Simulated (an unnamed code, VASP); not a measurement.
# One calculation of GaP, two programs

```
CELL_PARAMETERS angstrom
0.00000 2.58034 2.58034
2.58034 0.00000 2.58034
2.58034 2.58034 0.00000
ATOMIC_POSITIONS crystal
Ga 0.00000 0.00000 0.00000
P 0.50000 0.50000 0.50000
```

Alike in both runs: functional PBE; k mesh 15 × 15 × 15; occupations fermi-dirac, width 0.1 eV; no spin polarisation.

The unnamed code relaxed the structure, and its values are those at the end. VASP's run is a single point on that final structure, the one shown.

|  | VASP | unnamed code |
| --- | --- | --- |
| version | VASP 6.6.1 | unnamed code |
| potentials or method | VASP PAW PBE potentials, release 64 (Ga_d, P) | PAW with the unnamed code's default frozen-core files, scalar-relativistic |
| plane-wave cutoff (eV) | 500 | 420 |
| valence electrons in the cell | 18 | 18 |

|  | VASP | unnamed code | unnamed code less VASP |
| --- | --- | --- | --- |
| pressure (GPa) | 0.0 | 0.0 | -0.04 |

Cost of the runs:

|  | unnamed code | VASP |
| --- | --- | --- |
| wall time | 7.7 s | not given |
| run on | 1 thread | 1 core |
| processor | AMD EPYC 9R45 (Zen 5) | Intel Xeon 8259CL |
| launch command | `dft run input.yaml --threads 1 --pin off --max-ram 3584MiB --backend cpu --events-out ev --progress --plain --runs-dir out` | `mpirun -np 1 vasp_std > vasp.out` |

Each run was timed once on a host shared with other jobs, which can slow it. The unnamed code's time covers its whole relaxation, of 9 steps. The unnamed code was a development build.
